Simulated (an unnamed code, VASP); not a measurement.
Two plane-wave programs on WS2

```
W S
1.0
     3.07000    0.00000    0.00000
    -1.53500    2.65870    0.00000
     0.00000    0.00000   11.93208
W S
2 4
Direct
  0.33333 0.66667 0.25000
  0.66667 0.33333 0.75000
  0.33333 0.66667 0.64201
  0.66667 0.33333 0.14201
  0.33333 0.66667 0.85799
  0.66667 0.33333 0.35799
```

Alike in both runs: task single point; functional LDA; k mesh 12 × 12 × 4; occupations gaussian, width 0.05 eV; no spin polarisation.

```csv
,VASP,unnamed code
version,VASP 6.6.1,unnamed code
potentials or method,"VASP PAW LDA potentials, release 64 (W_sv, S), cutoff 520 eV","scalar-relativistic, plane waves, PAW"
valence electrons in the cell,52,52
```

|  | VASP | unnamed code | unnamed code less VASP |
| --- | --- | --- | --- |
| gap on the k mesh at the Fermi level (eV) | none | none | - |
| rms of the force components (eV/Å) | 4.219 | 4.196 | -0.0235 |

LDA's correlation is that of Perdew and Zunger in VASP and of Perdew and Wang (1992) in the unnamed code. Atom by atom the forces differ by 0.024 eV/Å (rms over components). A gap of «none» marks a metal or a gap that the smearing closes.

Neither program's run includes spin-orbit coupling.

Time and hardware:

- unnamed code: 6.9 s of wall time on 2 threads of an Arm Neoverse V1, started by `dft run input.yaml --threads 2 --pin off --max-ram 4096MiB --backend cpu --events-out ev --progress --plain --runs-dir out`.

Each run was timed once on a shared host, so it is rough. A time includes anything else that the run computed. The unnamed code was a development build. These times show the scale of the cost.
